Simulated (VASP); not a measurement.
# BeSb (P1) in VASP: single point with PBE

Aim: the single point of BeSb with PBE.

Everything below comes from runs of VASP 6.6.1. Logs are shortened: lines on timing, memory, paths and dates and some standing lists are left out, and cuts for length are marked.

## (1) The cell of the first run

The typed cell holds 4 atoms: a = 3.886 Å, b = 3.886 Å, c = 6.063 Å, α = 90.00°, β = 90.00°, γ = 120.00°.

## (2) Single point, PBE

INCAR

```
PREC     = Accurate       # precision mode
ENCUT    = 520            # plane-wave cutoff, eV
EDIFF    = 1E-6           # SCF threshold, eV
ISMEAR   = 0              # smearing method
SIGMA    = 0.1            # smearing width, eV
LREAL    = False          # projectors in reciprocal space
LASPH    = True           # aspherical terms in the spheres
NELM     = 120            # most SCF steps
ALGO     = Normal         # electronic algorithm
ISIF     = 2              # what is computed and relaxed
LWAVE    = False          # write WAVECAR
LCHARG   = False          # write CHGCAR
GGA      = PE             # functional
NBANDS   = 15             # bands
GGA_COMPAT= False
```

KPOINTS

```
regular mesh
0
Gamma
  5 5 3
```

POSCAR

```
BeSb
1.0
    3.8860740000      0.0000000000      0.0000000000
   -1.9430370000      3.3654380000      0.0000000000
    0.0000000000      0.0000000000      6.0628970000
Be Sb
2 2
Direct
   -0.0030002451     -0.0361718148     -0.0477776548
    0.0582699061     -0.0061418454      0.5389867253
    0.3250767899      0.6524921868      0.2409226150
    0.6888728494      0.3582478715      0.7545213122
```

Potentials or basis: VASP PAW PBE potentials, release 64 (Be, Sb).

On the command line:

```
$ cat potpaw_PBE.64/Be/POTCAR potpaw_PBE.64/Sb/POTCAR > POTCAR
$ mpirun -np 1 vasp_std > vasp.out
```

OUTCAR:

```text
PREC = Accurate
   ENCUT = 520
   EDIFF = 1E-6
   ISMEAR = 0
   LREAL = False
   LASPH = True
   NELM = 120
   ISIF = 2
   GGA = PE

 ion  position               nearest neighbor table
   1  0.997  0.964  0.952-   4 2.36   4 2.63   4 2.66   3 2.77   3 2.86   3 2.91
   2  0.058  0.994  0.539-   4 2.50   4 2.51   3 2.73   4 2.79   3 2.87   3 3.06
   3  0.325  0.652  0.241-   2 2.73   1 2.77   1 2.86   2 2.87   1 2.91   2 3.06   4 3.65   4 3.69
                             4 3.78
   4  0.689  0.358  0.755-   1 2.36   2 2.50   2 2.51   1 2.63   1 2.66   2 2.79   3 3.65   3 3.69
                             3 3.78

  LATTYP: Found a hexagonal cell.
 ALAT       =     3.8860740000
 C/A-ratio  =     1.5601599455

  Lattice vectors:

 A1 = (   3.8860740000,   0.0000000000,   0.0000000000)
 A2 = (  -1.9430370000,   3.3654380000,   0.0000000000)
 A3 = (   0.0000000000,   0.0000000000,   6.0628970000)

Analysis of symmetry for initial positions (statically):
=====================================================================
 Subroutine PRICEL returns:
 Original cell was already a primitive cell.

 Routine SETGRP: Setting up the symmetry group for a
 hexagonal supercell.

 Subroutine GETGRP returns: Found  1 space group operations
 (whereof  1 operations were pure point group operations)
 out of a pool of 24 trial point group operations.

The static configuration has the point symmetry C_1 .

Analysis of symmetry for dynamics (positions and initial velocities):
=====================================================================
 Subroutine PRICEL returns:
 Original cell was already a primitive cell.

 Routine SETGRP: Setting up the symmetry group for a
 hexagonal supercell.

 Subroutine GETGRP returns: Found  1 space group operations
 (whereof  1 operations were pure point group operations)
 out of a pool of 24 trial point group operations.

The dynamic configuration has the point symmetry C_1 .

 Subroutine INISYM returns: Found  1 space group operations
 (whereof  1 operations are pure point group operations),
 and found     1 'primitive' translations

----------------------------------------------------------------------------------------

                                     Primitive cell

  volume of cell :      79.2926

  direct lattice vectors                    reciprocal lattice vectors
     3.886074000  0.000000000  0.000000000     0.257329119  0.148569072  0.000000000
    -1.943037000  3.365438000  0.000000000     0.000000000  0.297138144  0.000000000
     0.000000000  0.000000000  6.062897000     0.000000000  0.000000000  0.164937653

  length of vectors
     3.886074000  3.886073303  6.062897000     0.297138090  0.297138144  0.164937653

  position of ions in fractional coordinates (direct lattice)
     0.996999755  0.963828185  0.952222345
     0.058269906  0.993858155  0.538986725
     0.325076790  0.652492187  0.240922615
     0.688872849  0.358247871  0.754521312

  ion indices of the primitive-cell ions
   primitive index   ion index
                 1           1
                 2           2
                 3           3
                 4           4

----------------------------------------------------------------------------------------

 KPOINTS: regular mesh

Automatic generation of k-mesh.
 Grid dimensions read from file:
 generate k-points for:    5    5    3

 Generating k-lattice:

  Cartesian coordinates                     Fractional coordinates (reciprocal lattice)
     0.051465824  0.029713814  0.000000000     0.200000000 -0.000000000  0.000000000
     0.000000000  0.059427629  0.000000000     0.000000000  0.200000000  0.000000000
     0.000000000  0.000000000  0.054979218     0.000000000  0.000000000  0.333333333

  Length of vectors
     0.059427618  0.059427629  0.054979218

  Shift w.r.t. Gamma in fractional coordinates (k-lattice)
     0.000000000  0.000000000  0.000000000

 Subroutine IBZKPT returns following result:
 ===========================================

 Found     38 irreducible k-points:

 Following reciprocal coordinates:
            Coordinates               Weight
  0.000000  0.000000  0.000000      1.000000
  0.200000 -0.000000  0.000000      2.000000
  0.000000  0.200000  0.000000      2.000000
 -0.200000  0.200000  0.000000      2.000000
  0.400000 -0.000000  0.000000      2.000000
  0.000000  0.400000  0.000000      2.000000
[... 16 lines left out ...]
 -0.400000  0.400000  0.333333      2.000000
 -0.400000  0.000000  0.333333      2.000000
 [... further k-points ...]
   k-points           NKPTS =     38   k-points in BZ     NKDIM =     38   number of bands    NBANDS=     15
   number of dos      NEDOS =    301   number of ions     NIONS =      4
   total plane-waves  NPLWV =  43200
   dimension x,y,z NGX =    30 NGY =   30 NGZ =   48
   dimension x,y,z NGXF=    60 NGYF=   60 NGZF=   96
   ions per type =               2   2
   NGX,Y,Z   is equivalent  to a cutoff of  12.83, 12.83, 13.16 a.u.
   NGXF,Y,Z  is equivalent  to a cutoff of  25.67, 25.67, 26.32 a.u.
 SYSTEM =  unknown system
   PREC   = accura    normal or accurate (medium, high low for compatibility)
   ISTART =      0    job   : 0-new  1-cont  2-samecut
   ICHARG =      2    charge: 1-file 2-atom 10-const
   ISPIN  =      1    spin polarized calculation?
   LNONCOLLINEAR =      F non collinear calculations
   LSORBIT =      F    spin-orbit coupling
   LASPH  =      T    aspherical Exc in radial PAW
   ENCUT  =  520.0 eV  38.22 Ry    6.18 a.u.   7.23  7.23 11.27*2*pi/ulx,y,z
   NELM   =    120;   NELMIN=  2; NELMDL= -5     # of ELM steps
   EDIFF  = 0.1E-05   stopping-criterion for ELM
   LREAL  =      F    real-space projection
   EDIFFG = 0.1E-04   stopping-criterion for IOM
   NSW    =      0    number of steps for IOM
   IBRION =     -1    ionic relax: 0-MD 1-quasi-New 2-CG
   NFREE  =      0    steps in history (QN), initial steepest desc. (CG)
   ISIF   =      2    stress and relaxation
   ISYM   =      2    0-nonsym 1-usesym 2-fastsym
   POTIM  = 0.5000    time-step for ionic-motion
   TEBEG  =    0.0;   TEEND  =   0.0 temperature during run
   PSTRESS=    0.0 pullay stress
   NELECT =      14.0000    total number of electrons
   NUPDOWN=      -1.0000    fix difference up-down
   EMIN   =  10.00;   EMAX   =-10.00  energy-range for DOS
   EFERMI =   0.00;   METHOD = LEGACY
   ISMEAR =     0;   SIGMA  =   0.10  broadening in eV -4-tet -1-fermi 0-gaus
   EFERMI_NEDOS =   21; number of points for ismear=-14 and -15
   IALGO  =     38    algorithm
   IMIX   =      4    mixing-type and parameters
     AMIX     =   0.40;   BMIX     =  1.00
     AMIX_MAG =   1.60;   BMIX_MAG =  1.00
  volume/ion in A,a.u.               =      19.82       133.77
  Fermi-wavevector in a.u.,A,eV,Ry     =   0.918417  1.735556 11.476374  0.843490
  Thomas-Fermi vector in A             =   2.043496
   LORBIT       =      0    0 simple, 1 ext, 2 COOP (PROOUT), +10 PAW based schemes
   GGA     = PE    functional components
   LHFCALC =     F    Hartree Fock is set to
   AEXX    =    0.0000 exact exchange contribution
   IVDW    =     0    specifies the selected vdW correction
   LEPSILON=     F    determine dielectric tensor
   LRPA    =     F    only Hartree local field effects (RPA)
 non-spin polarized calculation
 Gauss-broadening in eV      SIGMA  =   0.10
  energy-cutoff  :      520.00
  volume of cell :       79.29
 maximum number of plane-waves:      2165
 NGX is ok and might be reduce to    30

 number of electron      14.0000000 magnetization

 Free energy of the ion-electron system (eV)
  ---------------------------------------------------
  ext. energy  EPLUGINS =         0.00000000
  ---------------------------------------------------
  free energy    TOTEN  =       -14.01224421 eV

  energy without entropy =      -13.99687407  energy(sigma->0) =      -14.00455914

 E-fermi :   6.5846     XC(G=0):  -9.7683

 val. band max:        6.5811221141   @ k =  -0.2000   0.0000   0.3333
 cond. band min:       6.6063404826   @ k =   0.0000  -0.4000   0.3333
 fundamental gap:      0.0252183685
 Fermi energy:         6.5845761969

 k-point     1 :       0.0000    0.0000    0.0000
  band No.  band energies     occupation
      1      -5.2018      2.00000
      2      -2.5798      2.00000
      3       0.8097      2.00000
      4       6.0669      2.00000
      5       7.0629      0.00000
      6       7.5007      0.00000
      7       8.0055      0.00000
      8       8.6770      0.00000
      9       9.2157      0.00000
     10      10.0516      0.00000
     11      10.6042      0.00000
     12      10.8680      0.00000
     13      11.4288      0.00000
     14      12.2809      0.00000
     15      12.9504      0.00000

 k-point     2 :       0.2000   -0.0000    0.0000
  band No.  band energies     occupation
      1      -4.7427      2.00000
      2      -2.2421      2.00000
      3       1.2871      2.00000
      4       3.6326      2.00000
      5       5.3554      2.00000
      6       5.8998      2.00000
      7       7.7316      0.00000
      8       8.2610      0.00000
      9       9.7059      0.00000
     10       9.8398      0.00000
     11      10.1821      0.00000
     12      10.6748      0.00000
     13      12.3048      0.00000
     14      12.7634      0.00000
     15      13.0925      0.00000
[... 365 lines left out ...]
      3       1.0755      2.00000
      4       2.1219      2.00000
      5       4.4160      2.00000
      6       4.6975      2.00000
      7       6.2022      2.00000
      8       6.6716      0.21866
      9       8.0642      0.00000
     10       9.3700      0.00000
     11       9.8752      0.00000
     12      11.4943      0.00000
     13      11.9719      0.00000
     14      13.6466      0.00000
     15      14.9110      0.00000

 k-point    24 :      -0.4000    0.0000    0.3333
  band No.  band energies     occupation
      1      -3.2278      2.00000
      2      -2.2328      2.00000
      3       0.8880      2.00000
      4       2.1798      2.00000
      5       4.5215      2.00000
      6       4.7241      2.00000
      7       6.2169      2.00000
      8       6.5451      1.42352
      9       8.1899      0.00000
     10       9.3318      0.00000
     11      10.0762      0.00000
     12      11.6268      0.00000
     13      11.9691      0.00000
     14      13.4945      0.00000
     15      14.7369      0.00000

 [... further k-points ...]

------------------------ aborting loop because EDIFF is reached ----------------------------------------

  FORCE on cell =-STRESS in cart. coord.  units (eV):
  Direction    XX          YY          ZZ          XY          YZ          ZX
  --------------------------------------------------------------------------------------
  -------------------------------------------------------------------------------------
  Total       -1.1731212      0.5308755     -2.5026214      0.5507800      0.8550318      0.4208095
  in kB      -23.7039446     10.7268062    -50.5676629     11.1289936     17.2766690      8.5028250
  external PRESSURE =     -21.1816004 kB  Pullay stress =       0.0000000 kB

 VOLUME and BASIS-vectors are now :
 -----------------------------------------------------------------------------
  energy-cutoff  :      520.00
  volume of cell :       79.29
      direct lattice vectors                 reciprocal lattice vectors
     3.886074000  0.000000000  0.000000000     0.257329119  0.148569072  0.000000000
    -1.943037000  3.365438000  0.000000000     0.000000000  0.297138144  0.000000000
     0.000000000  0.000000000  6.062897000     0.000000000  0.000000000  0.164937653

 POSITION                                       TOTAL-FORCE (eV/Angst)
 -----------------------------------------------------------------------------------
      2.00166      3.24370      5.77323        -0.100302      0.720778      0.297793
     -1.70466      3.34477      3.26782        -0.212071      0.200154     -0.087486
     -0.00454      2.19592      1.46069        -0.053442     -0.020887      0.073309
      1.98092      1.20566      4.57459         0.365815     -0.900045     -0.283616
 -----------------------------------------------------------------------------------
    total drift:                               -0.000061     -0.000009     -0.000027

  FREE ENERGIE OF THE ION-ELECTRON SYSTEM (eV)
  ---------------------------------------------------
  free  energy   TOTEN  =       -14.0122442088 eV

  energy  without entropy=      -13.9968740735  energy(sigma->0) =      -14.00455914
```

Wall time 37 s (1 thread of Intel Xeon 8481C, shared host); peak memory 0.21 GiB.

What came out:

- Free energy: -14.0122 eV
- Pressure: -2.1 GPa
- Largest force: 1.012 eV/Å
- Band gap on the k mesh: zero (bands 7 and 8 overlap by 2.56 eV)

Forces on the atoms (eV/Å):
```
Be  -0.100  0.721  0.298
Be  -0.212  0.200 -0.087
Sb  -0.053 -0.021  0.073
Sb   0.366 -0.900 -0.284
```

Levels at points of the mesh, in eV from the Fermi level:
```
           k point  band 5  band 6  band 7  band 8  band 9  band 10
(0.00, 0.00, 0.00)    0.48    0.92    1.42    2.09    2.63     3.47
```

Caveat: the k points lie up to 0.37 Å⁻¹ apart, too coarse for converged energies and pressures of a metal; spin-orbit coupling is left out, which moves the levels of the heavy elements; forces of over 1 eV/Å act on the atoms, so gaps and moduli don't describe the material at rest.

The gap in the log of VASP goes by the Fermi energy; the results here count the filled bands.